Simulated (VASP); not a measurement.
A run of VASP 6.6.1 is set up as follows.

INCAR

```
SYSTEM = VO2
ALGO = Normal
EDIFF = 1E-6
ENCUT = 600
GGA = PS
GGA_COMPAT = .FALSE.
ISIF = 2
ISMEAR = -1
ISPIN = 2
LASPH = .TRUE.
LCHARG = .TRUE.
LELF = .TRUE.
LMAXMIX = 4
LORBIT = 11
LREAL = .FALSE.
LVHAR = .TRUE.
LWAVE = .FALSE.
MAGMOM = 1.5 1.5 0 0 0 0
NBANDS = 38
NELM = 200
PREC = Accurate
SIGMA = 0.1
```

File KPOINTS:

```
k-points
0
G
  6 6 9
  0 0 0
```

Contents of POSCAR:

```
VO2
1.0
    4.5896120993      0.0000000000      0.0000000000
    0.0000000000      4.5896120993      0.0000000000
    0.0000000000      0.0000000000      2.9067543296
V O
2 4
Direct
    0.0000000000      0.0000000000      0.0000000000
    0.5000000000      0.5000000000      0.5000000000
    0.3050000000      0.3050000000      0.0000000000
    0.1950000000      0.8050000000      0.5000000000
    0.6950000000      0.6950000000      0.0000000000
    0.8050000000      0.1950000000      0.5000000000
```

Potentials or basis: VASP PAW PBE potentials, release 64 (V_sv, O).

The run is started by

```bash
$ cat potpaw_PBE.64/V_sv/POTCAR potpaw_PBE.64/O/POTCAR > POTCAR
$ mpirun -np 1 vasp_std > vasp.out
```

**Question.** Estimate the net moment.

**Answer.** 1.98 μB per cell.

**Question.** Predict the site moments.

**Answer.** V +1.04; O -0.06 μB.

**Question.** What does it give for the band gap on the k mesh?

**Answer.** Zero (filled and empty bands overlap).

Forces on the atoms (eV/Å):
```
V    0.000  0.000  0.000
V    0.000  0.000  0.000
O   -0.168 -0.168  0.000
O    0.168 -0.168  0.000
O    0.168  0.168  0.000
O   -0.168  0.168  0.000
```

Caveat: the PAW data sets were made with another functional, which shifts forces and pressure a little; semilocal functionals often make such compounds metallic where correlation or magnetic order opens a gap, which also shifts bond lengths. With open d or f shells a metallic result of PBEsol can be an artefact of self-interaction; +U or a hybrid may open a gap.

Run time: the PBEsol single point behind this (6 atoms in its input) needed 5.7 min on one MPI rank of virtual AMD Turin. The host was shared with other jobs.
